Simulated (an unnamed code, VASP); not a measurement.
**Au in VASP and in the unnamed code**

```
Au
1.0
     2.83952    0.00000    0.00000
    -1.41976    2.45909    0.00000
     0.00000    0.00000    4.74984
Au
2
Direct
  0.33333 0.66667 0.25000
  0.66667 0.33333 0.75000
```

Alike in both runs: task single point; functional LDA; k mesh 14 × 14 × 8; occupations fermi-dirac, width 0.1 eV; no spin polarisation.

|  | VASP | unnamed code |
| --- | --- | --- |
| version | VASP 6.6.1 | unnamed code |
| potentials or method | VASP PAW LDA potentials, release 64 (Au), cutoff 520 eV | plane waves (420 eV) with PAW, scalar-relativistic |
| valence electrons in the cell | 22 | 38 |

```csv
,VASP,unnamed code,unnamed code less VASP
pressure (GPa),0.6,0.1,-0.50
"traceless stress, the component that is largest in VASP (GPa)",0.10,0.21,+0.115
```

LDA's correlation is that of Perdew and Zunger in VASP and of Perdew and Wang (1992) in the unnamed code. VASP's potentials hold 22 valence electrons a cell and the unnamed code's 38, so a difference there can come from the potentials and not from the codes.

Neither program's run includes spin-orbit coupling.

Time and hardware:

|  | VASP | unnamed code |
| --- | --- | --- |
| wall time | not given | 2 s |
| run on | 1 core | 2 threads |
| processor | Intel Xeon Platinum 8559C (Emerald Rapids) | Arm Neoverse V1 |
| launch command | `mpirun -np 1 vasp_std > vasp.out` | not recorded |

Each run was timed once on a host shared with other jobs, which can slow it. A run may also have computed things that aren't shown. The unnamed code was a development build. These times show the scale of the cost.
